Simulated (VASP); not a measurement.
Ti, 1 atom in the cell. The structure is cubic, space group Fm-3m (No. 225). The conventional cell has a = 3.688 Å, b = 3.688 Å, c = 3.688 Å, α = 90.00°, β = 90.00°, γ = 90.00°. Ti (site symmetry m-3m) has 12 Ti at 2.61 Å within 3.4 Å. This isn't the form of Ti at room conditions, which is hcp.

```yaml
Program: VASP 6.6.1
Task: single point
Functional: r2SCAN
Potentials_or_basis: VASP PAW PBE potentials, release 64 (Ti_sv)
Cutoff: 520 eV
k_mesh: 20 × 20 × 20
Occupations: gaussian, width 0.1 eV
Spin: no spin polarisation
Dipole_correction: no
Further_INCAR_settings: ALGO = Normal; EDIFF = 1e-06; NBANDS = 12
```

Potentials or basis: VASP PAW PBE potentials, release 64 (Ti_sv).

Launch:

```bash
$ cat potpaw_PBE.64/Ti_sv/POTCAR > POTCAR
$ cp INCAR.step1 INCAR
$ mpirun -np 1 vasp_std > vasp.out
$ cp INCAR.step2 INCAR
$ mpirun -np 1 vasp_std > vasp.out
```

Hardware: 1 thread of Intel(R) Xeon(R) 6975P-C (Granite Rapids) (shared host).

**Question.** How long does it take, and how much memory?

**Answer.** Run time: 110 s on 1 thread of Intel(R) Xeon(R) 6975P-C (Granite Rapids) (shared host), peak memory 0.15 GiB. Counts: k points 256.
